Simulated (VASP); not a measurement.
# Bi2Se3 (R-3m) in VASP: a series of runs

The runs below take Bi2Se3 through single point, relaxation of cell and atoms, with b88 exchange, pbe correlation, PBEsol+D4.

Program: VASP 6.6.1. These are calculated values, not measurements. Logs are shortened: lines on timing, memory, paths and dates and some standing lists are left out, and cuts for length are marked.

## 1. The cell of the first run

Symmetry: R-3m, No. 166, trigonal system. Conventional cell: a = 4.198 Å, b = 4.198 Å, c = 29.013 Å, α = 90.00°, β = 90.00°, γ = 120.00°. Bi (site symmetry 3m) has 6 Se at 2.89 to 3.12 Å within 3.8 Å. Within 3.8 Å of Se (site symmetry 3m) lie 3 Bi at 2.89 Å and 3 Se at 3.56 Å. Within 4.3 Å of Se (site symmetry -3m) lie 6 Bi at 3.12 Å and 12 Se at 4.20 to 4.28 Å.

## 2. Single point, b88 exchange, pbe correlation

Input file INCAR:

```
SYSTEM = Bi2Se3
  PREC = Accurate
  ENCUT = 500
  EDIFF = 1E-6
  ISMEAR = -1
  SIGMA = 0.05
  LREAL = .False.
  LASPH = .True.
  NELM = 120
  ALGO = Normal
  ISIF = 2
  LWAVE = .False.
  LCHARG = .False.
  GGA = LIBXC
  LIBXC1 = GGA_X_B88
  LIBXC2 = GGA_C_PBE
  NBANDS = 32
  GGA_COMPAT = .False.
```

Input file KPOINTS:

```
Automatic mesh
0
Gamma
  8 8 8
  0 0 0
```

Input file POSCAR:

```
Bi2Se3
1.0
    2.0987597050      1.2117194806      9.6709442292
   -2.0987597050      1.2117194806      9.6709442292
    0.0000000000     -2.4234389614      9.6709442292
Bi Se
2 3
Direct
    0.5992000000      0.5992000000      0.5992000000
    0.4008000000      0.4008000000      0.4008000000
    0.7883000000      0.7883000000      0.7883000000
    0.2117000000      0.2117000000      0.2117000000
    0.0000000000      0.0000000000      0.0000000000
```

Potentials or basis: VASP PAW PBE potentials, release 64 (Bi_d, Se).

Started as:

```console
> cat potpaw_PBE.64/Bi_d/POTCAR potpaw_PBE.64/Se/POTCAR > POTCAR
> mpirun -np 1 vasp_std > vasp.out
```

OUTCAR:

```text
SYSTEM = Bi2Se3
   PREC = Accurate
   ENCUT = 500
   EDIFF = 1E-6
   ISMEAR = -1
   LREAL = .False.
   LASPH = .True.
   NELM = 120
   ISIF = 2
   GGA = LIBXC

 ion  position               nearest neighbor table
   1  0.599  0.599  0.599-   4 2.89   4 2.89   4 2.89   5 3.12   5 3.12   5 3.12
   2  0.401  0.401  0.401-   3 2.89   3 2.89   3 2.89   5 3.12   5 3.12   5 3.12
   3  0.788  0.788  0.788-   2 2.89   2 2.89   2 2.89
   4  0.212  0.212  0.212-   1 2.89   1 2.89   1 2.89
   5  0.000  0.000  0.000-   1 3.12   1 3.12   2 3.12   2 3.12   1 3.12   2 3.12

  LATTYP: Found a trigonal (rhomboedric) cell.
 ALAT       =     9.9699658316
 COS(alpha) =     0.9113725833

  Lattice vectors:

 A1 = (   2.0987597050,   1.2117194806,   9.6709442292)
 A2 = (  -2.0987597050,   1.2117194806,   9.6709442292)
 A3 = (   0.0000000000,  -2.4234389614,   9.6709442292)

Analysis of symmetry for initial positions (statically):
=====================================================================
 Subroutine PRICEL returns:
 Original cell was already a primitive cell.

 Routine SETGRP: Setting up the symmetry group for a
 trigonal (rhombohedral) supercell.

 Subroutine GETGRP returns: Found 12 space group operations
 (whereof 12 operations were pure point group operations)
 out of a pool of 12 trial point group operations.

The static configuration has the point symmetry D_3d.

Analysis of symmetry for dynamics (positions and initial velocities):
=====================================================================
 Subroutine PRICEL returns:
 Original cell was already a primitive cell.

 Routine SETGRP: Setting up the symmetry group for a
 trigonal (rhombohedral) supercell.

 Subroutine GETGRP returns: Found 12 space group operations
 (whereof 12 operations were pure point group operations)
 out of a pool of 12 trial point group operations.

The dynamic configuration has the point symmetry D_3d.

 Subroutine INISYM returns: Found 12 space group operations
 (whereof 12 operations are pure point group operations),
 and found     1 'primitive' translations

----------------------------------------------------------------------------------------

                                     Primitive cell

  volume of cell :     147.5655

[... 93 lines left out ...]
   NELM   =    120;   NELMIN=  2; NELMDL= -5     # of ELM steps
   EDIFF  = 0.1E-05   stopping-criterion for ELM
   LREAL  =      F    real-space projection
   EDIFFG = 0.1E-04   stopping-criterion for IOM
   NSW    =      0    number of steps for IOM
   IBRION =     -1    ionic relax: 0-MD 1-quasi-New 2-CG
   NFREE  =      0    steps in history (QN), initial steepest desc. (CG)
   ISIF   =      2    stress and relaxation
   ISYM   =      2    0-nonsym 1-usesym 2-fastsym
   POTIM  = 0.5000    time-step for ionic-motion
   TEBEG  =    0.0;   TEEND  =   0.0 temperature during run
   PSTRESS=    0.0 pullay stress
   NELECT =      48.0000    total number of electrons
   NUPDOWN=      -1.0000    fix difference up-down
   EMIN   =  10.00;   EMAX   =-10.00  energy-range for DOS
   EFERMI =   0.00;   METHOD = LEGACY
   ISMEAR =    -1;   SIGMA  =   0.05  broadening in eV -4-tet -1-fermi 0-gaus
   EFERMI_NEDOS =   21; number of points for ismear=-14 and -15
   IALGO  =     38    algorithm
   IMIX   =      4    mixing-type and parameters
     AMIX     =   0.40;   BMIX     =  1.00
     AMIX_MAG =   1.60;   BMIX_MAG =  1.00
  volume/ion in A,a.u.               =      29.51       199.16
  Fermi-wavevector in a.u.,A,eV,Ry     =   1.125884  2.127612 17.246942  1.267614
  Thomas-Fermi vector in A             =   2.262563
   LORBIT       =      0    0 simple, 1 ext, 2 COOP (PROOUT), +10 PAW based schemes
   GGA     = LIBXC    functional components
   LHFCALC =     F    Hartree Fock is set to
   AEXX    =    0.0000 exact exchange contribution
   IVDW    =     0    specifies the selected vdW correction
   LEPSILON=     F    determine dielectric tensor
   LRPA    =     F    only Hartree local field effects (RPA)
 non-spin polarized calculation
  energy-cutoff  :      500.00
  volume of cell :      147.57
 maximum number of plane-waves:      3780
 NGX is ok and might be reduce to    80

 number of electron      48.0000001 magnetization

 Free energy of the ion-electron system (eV)
  ---------------------------------------------------
  ext. energy  EPLUGINS =         0.00000000
  ---------------------------------------------------
  free energy    TOTEN  =       -19.49292258 eV

  energy without entropy =      -19.49273747  energy(sigma->0) =      -19.49283003

 E-fermi :   4.5569     XC(G=0):  -9.3493

 val. band max:        4.4329952728   @ k =   0.0000   0.0000   0.0000
 cond. band min:       4.6740359181   @ k =   0.0000   0.0000   0.0000
 fundamental gap:      0.2410406453
 Fermi energy:         4.5568719507

 k-point     1 :       0.0000    0.0000    0.0000
  band No.  band energies     occupation
      1     -18.6340      2.00000
      2     -18.6340      2.00000
      3     -18.6327      2.00000
      4     -18.6327      2.00000
      5     -18.6293      2.00000
      6     -18.6271      2.00000
[... 829 lines left out ...]
     31       9.2526      0.00000
     32      10.8309      0.00000

 [... further k-points ...]

------------------------ aborting loop because EDIFF is reached ----------------------------------------

  FORCE on cell =-STRESS in cart. coord.  units (eV):
  Direction    XX          YY          ZZ          XY          YZ          ZX
  --------------------------------------------------------------------------------------
  -------------------------------------------------------------------------------------
  Total       -0.0672740     -0.0672740     -0.0012442      0.0000000      0.0000000      0.0000000
  in kB       -0.7304199     -0.7304199     -0.0135086      0.0000000      0.0000000      0.0000000
  external PRESSURE =      -0.4914495 kB  Pullay stress =       0.0000000 kB

 VOLUME and BASIS-vectors are now :
 -----------------------------------------------------------------------------
  energy-cutoff  :      500.00
  volume of cell :      147.57
      direct lattice vectors                 reciprocal lattice vectors
     2.098759705  1.211719481  9.670944229     0.238235944  0.137545587  0.034467507
    -2.098759705  1.211719481  9.670944229    -0.238235944  0.137545587  0.034467507
     0.000000000 -2.423438961  9.670944229     0.000000000 -0.275091173  0.034467507

 POSITION                                       TOTAL-FORCE (eV/Angst)
 -----------------------------------------------------------------------------------
      0.00000     -0.00000     17.38449         0.000000     -0.000000      0.052331
      0.00000     -0.00000     11.62834         0.000000      0.000000     -0.052331
      0.00000     -0.00000     22.87082         0.000000      0.000000     -0.138681
      0.00000     -0.00000      6.14202         0.000000     -0.000000      0.138681
      0.00000      0.00000      0.00000         0.000000      0.000000     -0.000000
 -----------------------------------------------------------------------------------
    total drift:                                0.000000      0.000000     -0.000000

  FREE ENERGIE OF THE ION-ELECTRON SYSTEM (eV)
  ---------------------------------------------------
  free  energy   TOTEN  =       -19.4929225784 eV

  energy  without entropy=      -19.4927374738  energy(sigma->0) =      -19.49283003
```

stdout:

```text
POSCAR found type information on POSCAR BiSe
 POSCAR found :  2 types and       5 ions
 scaLAPACK will be used
 -----------------------------------------------------------------------------
|                                                                             |
|                                                                             |
|     You enforced a specific xc type in the INCAR file but a different       |
|     I HOPE YOU KNOW WHAT YOU ARE DOING!                                     |
|                                                                             |
 -----------------------------------------------------------------------------

 LDA part: xc-table for (None,None), standard interpolation
 POSCAR, INCAR and KPOINTS ok, starting setup
 FFT: planning ... GRIDC
 FFT: planning ... GRID_SOFT
 FFT: planning ... GRID
 WAVECAR not read
 entering main loop
```

It took 30 min on 1 thread of Intel Xeon Platinum 8375C at 2.90GHz (Ice Lake), shared host; peak memory 1 GiB.

Results:

```
Free energy            : -19.4929 eV
Pressure               : 0.0 GPa
Largest force          : 0.139 eV/Å
Band gap on the k mesh : 0.24 eV
```

Forces on the atoms (eV/Å):
```
Bi   0.000  0.000  0.052
Bi   0.000  0.000 -0.052
Se   0.000  0.000 -0.139
Se   0.000  0.000  0.139
Se   0.000  0.000  0.000
```

Caveat: the PAW data sets were made with another functional, which shifts forces and pressure a little; spin-orbit coupling is left out, which moves the levels of the heavy elements. A k mesh can miss the band edges.

## 3. Relaxation of cell and atoms, PBEsol+D4

This run uses another cell than the first one, of 28.38 Å³/atom.

Input file INCAR:

```
SYSTEM = Bi2Se3
PREC = Accurate
ENCUT = 500
EDIFF = 1E-7
ISMEAR = -1
SIGMA = 0.05
LREAL = .False.
LASPH = .True.
NELM = 120
ALGO = Normal
ISIF = 3
LWAVE = .False.
LCHARG = .False.
GGA = PS
IVDW = 13
IBRION = 2
NSW = 60
EDIFFG = -0.01
GGA_COMPAT = .False.
NELMIN = 4
KPAR = 8
```

Input file KPOINTS:

```
regular mesh
0
Gamma
  8 8 8
  0 0 0
```

Edit POSCAR of step 2 so:

```diff
@@ -2,5 +2,5 @@
 1.0
-    2.0987597050      1.2117194806      9.6709442292
-   -2.0987597050      1.2117194806      9.6709442292
-    0.0000000000     -2.4234389614      9.6709442292
+    2.0715000000      1.1959810826      9.5453333333
+   -2.0715000000      1.1959810826      9.5453333333
+    0.0000000000     -2.3919621653      9.5453333333
 Bi Se
```

Potentials or basis: VASP PAW PBE potentials, release 64 (Bi_d, Se).

Started as:

```console
> cat potpaw_PBE.64/Bi_d/POTCAR potpaw_PBE.64/Se/POTCAR > POTCAR
> mpirun -np 8 vasp_std > vasp.out
```

Run time: 41 min. Hardware: 8 MPI ranks of Intel Xeon Platinum 8488C (Sapphire Rapids), shared host; peak memory 0.95 GiB.

Results (log left out):

```
Free energy                           : -23.3503 eV
Relaxed volume                        : 27.09 Å³/atom
Relaxed cell                          : a = 9.600 Å, b = 9.600 Å, c = 9.600 Å, α = 24.66°, β = 24.66°, γ = 24.66°
Space group after relaxing (to 0.1 Å) : R-3m (No. 166)
Energy gained by relaxing             : 7.6 meV/atom
Ionic steps                           : 17
Pressure after relaxing               : 0.0 GPa
Largest force after relaxing          : 0.005 eV/Å
Band gap on the k mesh                : zero (filled and empty bands touch)
Dispersion energy per atom            : -0.264 eV
```

Forces in eV/Å, atoms in the order of the input:
```
Bi   0.000  0.000 -0.004
Bi   0.000  0.000  0.004
Se   0.000  0.000 -0.005
Se   0.000  0.000  0.005
Se   0.000  0.000  0.000
```

Step by step:
```
step  energy change (eV)  largest force (eV/Å)  pressure (GPa)  volume (Å³)
   1              0.0000                0.1641           -1.62       141.89
   2             -0.0170                0.3439            1.02       136.08
   3             -0.0219                0.2563            0.13       137.89
   4             -0.0282                0.1401            0.05       137.47
   5             -0.0293                0.0904            0.00       137.21
   6             -0.0306                0.0835           -0.05       137.17
   7             -0.0338                0.0636           -0.19       137.02
   8             -0.0364                0.0358           -0.46       136.74
   9             -0.0372                0.0242           -0.34       136.44
  10             -0.0379                0.0097           -0.17       135.99
  11             -0.0378                0.0511            0.19       135.10
  12             -0.0381                0.0273           -0.01       135.60
  13             -0.0381                0.0287            0.00       135.58
  14             -0.0381                0.0239            0.00       135.56
  15             -0.0382                0.0106            0.00       135.52
  16             -0.0382                0.0159            0.01       135.43
  17             -0.0382                0.0049            0.01       135.47
```

Final structure:
```yaml
crystal:
  lattice:
    - [2.05027, 1.18372, 9.30309]
    - [-2.05027, 1.18372, 9.30309]
    - [0.00000, -2.36744, 9.30309]
  atoms:
    - { symbol: Bi, position: [0.59850, 0.59850, 0.59850] }
    - { symbol: Bi, position: [0.40150, 0.40150, 0.40150] }
    - { symbol: Se, position: [0.79133, 0.79133, 0.79133] }
    - { symbol: Se, position: [0.20867, 0.20867, 0.20867] }
    - { symbol: Se, position: [0.00000, 0.00000, 0.00000] }
```

Levels at points of the mesh, in eV from the Fermi level:
| k point | band 22 | band 23 | band 24 | band 25 | band 26 | band 27 |
| --- | --- | --- | --- | --- | --- | --- |
| (0.00, 0.00, 0.00) | -1.37 | -1.37 | 0.00 | 0.00 | 1.13 | 1.13 |
| (0.50, 0.00, 0.00) | -2.61 | -1.37 | -0.58 | 0.59 | 1.57 | 2.81 |
| (0.50, 0.50, 0.00) | -2.07 | -2.00 | -1.07 | 1.09 | 1.81 | 2.47 |
| (0.50, 0.50, 0.50) | -1.66 | -1.66 | -0.68 | 0.67 | 1.57 | 1.57 |

Caveat: the PAW data sets were made with another functional, which shifts forces and pressure a little; spin-orbit coupling is left out, which moves the levels of the heavy elements.

The gap in the log of VASP goes by the Fermi energy; the results here count the filled bands.